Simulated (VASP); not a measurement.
Here is a VASP 6.6.1 calculation.

File INCAR:

```
SYSTEM = AlP
PREC = Accurate ; ENCUT = 400
EDIFF = 1E-6 ; ISMEAR = 0
SIGMA = 0.02 ; LREAL = .FALSE.
LASPH = .TRUE. ; NELM = 120
ALGO = Normal ; ISIF = 2
LWAVE = .FALSE. ; LCHARG = .FALSE.
LDIPOL = .TRUE. ; IDIPOL = 3
DIPOL = 0.5 0.5 0.500 ; GGA = PE
NBANDS = 11 ; GGA_COMPAT = .FALSE.
NELMDL = -8
```

File KPOINTS:

```
regular mesh
0
G
  9 9 1
  0 0 0
```

Contents of POSCAR:

```
AlP
1.0
    4.0730000000      0.0000000000      0.0000000000
   -2.0365000000      3.5273214696      0.0000000000
    0.0000000000      0.0000000000     28.0000000000
Al P
1 1
Direct
    0.3333333333      0.6666666667      0.5178571429
    0.6666666667      0.3333333333      0.4821428571
```

Potentials or basis: VASP PAW PBE potentials, release 64 (Al, P).

The run is started by

```console
$ cat potpaw_PBE.64/Al/POTCAR potpaw_PBE.64/P/POTCAR > POTCAR
$ mpirun -np 1 vasp_std > vasp.out
```

What does it give for the band gap on the k mesh?

1.00 eV (least direct gap 1.28 eV).

Predict the largest force.

2.479 eV/Å.

Forces on the atoms (eV/Å):
```
Al   0.000  0.000 -2.479
P    0.000  0.000  2.479
```

The PBE single point behind this (2 atoms in its input) took 86 s of wall time on one MPI rank of Intel Xeon 8481C. The host was shared with other jobs.
